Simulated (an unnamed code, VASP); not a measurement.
**Pt in VASP and in the unnamed code**

File INCAR:

```
SYSTEM = Pt
PREC = Accurate
ENCUT = 520
EDIFF = 1E-7
ISMEAR = 0
SIGMA = 0.15
LREAL = .FALSE.
LASPH = .TRUE.
NELM = 80
ALGO = Fast
ISIF = 2
LWAVE = .FALSE.
LCHARG = .FALSE.
GGA = PS
NBANDS = 11
```

File KPOINTS:

```
regular mesh
0
G
  26 26 26
  0 0 0
```

The input POSCAR:

```
Pt
1.0
    0.0000000000      1.9590303455      1.9590303455
    1.9198497386      0.0000000000      1.9590303455
    1.9198497386      1.9590303455      0.0000000000
Pt
1
Direct
    0.0000000000      0.0000000000      0.0000000000
```

Input for the unnamed code:

```yaml
crystal:
  lattice:
    - [0.0, 1.9590303455, 1.9590303455]
    - [1.9198497386, 0.0, 1.9590303455]
    - [1.9198497386, 1.9590303455, 0.0]
  atoms:
    - { symbol: Pt, position: [0.0, 0.0, 0.0] }
basis:
  ecutwfc: 420
kpoints:
  mp_grid: { grid: [26, 26, 26] }
hamiltonian:
  xc: pbesol
scf:
  occupations: { method: gaussian, width: 0.15 }
output:
  forces: true
  stress: true
  eigenvalues: true
```

Change from the starting cell: strain -0.0200 x Voigt [1, 0, 0, 0, 0, 0], atoms carried along.

Alike in both runs: task single point; functional PBEsol; k mesh 26 × 26 × 26; occupations gaussian, width 0.15 eV; no spin polarisation.

```csv
,VASP,unnamed code
version,VASP 6.6.1,unnamed code
potentials or method,"VASP PAW PBE potentials, release 64 (Pt)","scalar-relativistic, plane waves, PAW"
plane-wave cutoff (eV),520,420
valence electrons in the cell,10,18
```

The unnamed code gave:

```
gap on the k mesh at the Fermi level (eV)                     : none
pressure (GPa)                                                : 6.3
traceless stress, the component that is largest in VASP (GPa) : 1.45
```

What did VASP give for the same quantities?

gap on the k mesh at the Fermi level (eV): none; pressure (GPa): 5.9; traceless stress, the component that is largest in VASP (GPa): 1.44.

VASP's potentials were made for PBE, not for PBEsol. A gap of «none» marks a metal or a gap that the smearing closes. With one functional, cell and mesh, what is left measures potentials, basis and numerics. VASP's potentials hold 10 valence electrons a cell and the unnamed code's 18, so a difference there can come from the potentials and not from the codes.

Spin-orbit coupling is off throughout.

Time and hardware:

- unnamed code: 25 s of wall time on 1 thread of an Intel Xeon at 2.5 GHz (Skylake/Cascade Lake), started by `dft run input.yaml --threads 1 --pin off --max-ram 2560MiB --backend cpu --events-out ev --progress --plain --runs-dir out`.

Each run was timed once on a shared host, so it is rough. A time includes anything else that the run computed. The unnamed code was a development build. These times show the scale of the cost.
